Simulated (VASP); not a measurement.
Here is a VASP 6.6.1 calculation.

POSCAR

```
OsSe
1.0
    0.0000000000      2.6846663300      2.6846663300
    2.6846663300      0.0000000000      2.6846663300
    2.6846663300      2.6846663300      0.0000000000
Os Se
1 1
Direct
    0.0000000000      0.0000000000      0.0000000000
    0.2500000000      0.2500000000      0.2500000000
```

INCAR.step1

```
SYSTEM = OsSe
PREC = Accurate ; ENCUT = 660
ISMEAR = 1 ; SIGMA = 0.2221
LREAL = .FALSE. ; LASPH = .TRUE.
NELM = 120 ; NBANDS = 14
GGA = PE ; ALGO = Normal
EDIFF = 1E-5 ; LWAVE = .TRUE.
LCHARG = .FALSE. ; GGA_COMPAT = .FALSE.
```

INCAR.step2

```
SYSTEM = OsSe
PREC = Accurate ; ENCUT = 660
EDIFF = 1E-6 ; ISMEAR = 1
SIGMA = 0.2221 ; LREAL = .FALSE.
LASPH = .TRUE. ; NELM = 120
ALGO = Normal ; ISIF = 2
LWAVE = .FALSE. ; LCHARG = .TRUE.
METAGGA = R2SCAN ; LMIXTAU = .TRUE.
LELF = .TRUE. ; LVHAR = .TRUE.
NBANDS = 14 ; ISTART = 1
GGA_COMPAT = .FALSE.
```

Contents of KPOINTS:

```
regular mesh
0
G
  6 6 6
  0 0 0
```

Potentials or basis: VASP PAW PBE potentials, release 64 (Os, Se).

Run with:

```console
$ cat potpaw_PBE.64/Os/POTCAR potpaw_PBE.64/Se/POTCAR > POTCAR
$ cp INCAR.step1 INCAR
$ mpirun -np 1 vasp_std > vasp.out
$ cp INCAR.step2 INCAR
$ mpirun -np 1 vasp_std > vasp.out
```

Q: Predict the pressure.

A: 11.4 GPa.

Q: What does it give for the band gap on the k mesh?

A: Zero (bands 7 and 8 overlap by 2.92 eV).

Caveat: the cell stands under pressure; the PAW data sets were made with another functional, which shifts forces and pressure a little; spin-orbit coupling is left out, which moves the levels of the heavy elements.

Time and hardware: the r2SCAN single point behind this (2 atoms in its input) took 53 s of wall time on one MPI rank of Intel Xeon 8481C. The host was shared, so the time is rough.
